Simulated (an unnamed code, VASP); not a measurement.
**Two plane-wave programs on ZnSe**

File INCAR:

```
SYSTEM = ZnSe
  ALGO = Normal
  EDIFF = 1E-6
  ENCUT = 520
  ISIF = 2
  ISMEAR = 0
  LASPH = .True.
  LCHARG = .True.
  LELF = .True.
  LREAL = .False.
  LVHAR = .True.
  LWAVE = .False.
  NBANDS = 26
  NELM = 60
  PREC = Accurate
  SIGMA = 0.05
```

The input KPOINTS:

```
k-points
0
Gamma
  8 8 6
  0 0 0
```

The input POSCAR:

```
ZnSe
1.0
    3.9227000000      0.0000000000      0.0000000000
    0.0000000000      3.9227000000      0.0000000000
    0.0000000000      0.0000000000      4.9408000000
Zn Se
2 2
Direct
    0.0000000000      0.0000000000      0.0000000000
    0.5000000000      0.5000000000      0.0000000000
    0.0000000000      0.5000000000      0.2797006019
    0.5000000000      0.0000000000      0.7202993981
```

Input for the unnamed code:

```yaml
crystal:
  lattice:
    - [3.9227, 0.0, 0.0]
    - [0.0, 3.9227, 0.0]
    - [0.0, 0.0, 4.9408]
  atoms:
    - { symbol: Zn, position: [0.0, 0.0, 0.0] }
    - { symbol: Zn, position: [0.5, 0.5, 0.0] }
    - { symbol: Se, position: [0.0, 0.5, 0.2797006019] }
    - { symbol: Se, position: [0.5, 0.0, 0.7202993981] }
basis:
  ecutwfc: 520.0
kpoints:
  mp_grid: { grid: [8, 8, 6] }
hamiltonian:
  xc: lda
  pseudopotentials: { kind: paw, paw: { folder: soft_1 } }
scf:
  occupations: { method: gaussian, width: 0.05 }
output:
  forces: true
  stress: true
  eigenvalues: true
```

Alike in both runs: task single point; functional LDA; k mesh 8 × 8 × 6; occupations gaussian, width 0.05 eV; no spin polarisation.

```csv
,VASP,unnamed code
version,VASP 6.6.1,unnamed code
potentials or method,"VASP PAW LDA potentials, release 64 (Zn, Se), cutoff 520 eV","scalar-relativistic, plane waves, PAW"
valence electrons in the cell,36,56
```

|  | VASP | unnamed code | unnamed code less VASP |
| --- | --- | --- | --- |
| gap on the k mesh at the Fermi level (eV) | 1.33 | 1.33 | -0.001 |
| least direct gap on the mesh (eV) | 1.33 | 1.33 | -0.001 |
| pressure (GPa) | 8.6 | 8.0 | -0.55 |
| traceless stress, the component that is largest in VASP (GPa) | 0.39 | 0.45 | +0.061 |
| rms of the force components (eV/Å) | 0.527 | 0.492 | -0.0351 |

LDA's correlation is that of Perdew and Zunger in VASP and of Perdew and Wang (1992) in the unnamed code. Atom by atom the forces differ by 0.035 eV/Å (rms over components). VASP's potentials hold 36 valence electrons a cell and the unnamed code's 56, so a difference there can come from the potentials and not from the codes.

Run times:

- unnamed code: 26 s of wall time on 1 thread of an Arm Neoverse N1, started by `dft run input.yaml --threads 1 --pin off --max-ram 2048MiB --backend cpu --events-out ev --progress --plain --runs-dir out`.

Each run was timed once on a shared host, so it is rough. A run may also have computed things that aren't shown. The unnamed code was a development build.
